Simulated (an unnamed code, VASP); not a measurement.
Be in VASP and in the unnamed code

Contents of INCAR:

```
SYSTEM = Be
ALGO     = Fast           ! electronic algorithm
EDIFF    = 1E-6           ! SCF threshold, eV
ENCUT    = 520            ! plane-wave cutoff, eV
GGA      = PE             ! functional
ISIF     = 2              ! what is computed and relaxed
ISMEAR   = 0              ! smearing method
IVDW     = 12             ! dispersion correction
LASPH    = .True.         ! aspherical terms in the spheres
LCHARG   = .False.        ! write CHGCAR
LREAL    = .False.        ! projectors in reciprocal space
LWAVE    = .False.        ! write WAVECAR
NBANDS   = 9              ! bands
NELM     = 100            ! most SCF steps
PREC     = Accurate       ! precision mode
SIGMA    = 0.15           ! smearing width, eV
```

The input KPOINTS:

```
k-points
0
Gamma
  24 24 12
  0 0 0
```

POSCAR

```
Be
1.0
    2.2141966284      0.0000000000      0.0000000000
   -1.1070983142      1.9175505292      0.0000000000
    0.0000000000      0.0000000000      3.5001053904
Be
2
Direct
    0.2552229771      0.5941783552      0.2500000000
    0.7447770229      0.4058216448      0.7500000000
```

Input for the unnamed code:

```yaml
crystal:
  lattice:
    - [2.2141966284, 0.0, 0.0]
    - [-1.1070983142, 1.9175505292, 0.0]
    - [0.0, 0.0, 3.5001053904]
  atoms:
    - { symbol: Be, position: [0.2552229771, 0.5941783552, 0.25] }
    - { symbol: Be, position: [0.7447770229, 0.4058216448, 0.75] }
basis:
  ecutwfc: 520.0
kpoints:
  mp_grid: { grid: [24, 24, 12] }
hamiltonian:
  xc: pbe
  dispersion: d3bj
scf:
  occupations: { method: gaussian, width: 0.15 }
output:
  forces: true
  stress: true
  eigenvalues: true
```

Change from the starting cell: mode 4 frozen in at -0.093 Å and mode 5 at -0.139 Å (largest displacements).

Alike in both runs: task single point; functional PBE; dispersion D3(BJ); k mesh 24 × 24 × 12; occupations gaussian, width 0.15 eV; no spin polarisation.

```csv
,VASP,unnamed code
version,VASP 6.6.1,unnamed code
potentials or method,"VASP PAW PBE potentials, release 64 (Be)","scalar-relativistic, plane waves, PAW"
plane-wave cutoff (eV),520,520
valence electrons in the cell,4,4
```

The unnamed code gave:

```
gap on the k mesh at the Fermi level (eV)                     : none
pressure (GPa)                                                : 2.4
traceless stress, the component that is largest in VASP (GPa) : -11.24
rms of the force components (eV/Å)                            : 0.776
```

Q: Which values does VASP return?

A: gap on the k mesh at the Fermi level (eV): none; pressure (GPa): 2.6; traceless stress, the component that is largest in VASP (GPa): -11.29; rms of the force components (eV/Å): 0.776.

Atom by atom the forces differ by 0.000 eV/Å (rms over components). A gap of «none» marks a metal or a gap that the smearing closes.

Run times:

|  | VASP | unnamed code |
| --- | --- | --- |
| wall time | not given | 16 s |
| run on | 1 core | 1 thread |
| processor | Intel Xeon 6975P-C (Granite Rapids) | Arm Neoverse V1 |
| launch command | `mpirun -np 1 vasp_std > vasp.out` | `dft run input.yaml --threads 1 --pin off --max-ram 2048MiB --backend cpu --events-out ev --progress --plain --runs-dir out` |

Each time is that of a single run on a host shared with other jobs, which can slow it. A time includes anything else that the run computed. The unnamed code was a development build. These times show the scale of the cost.
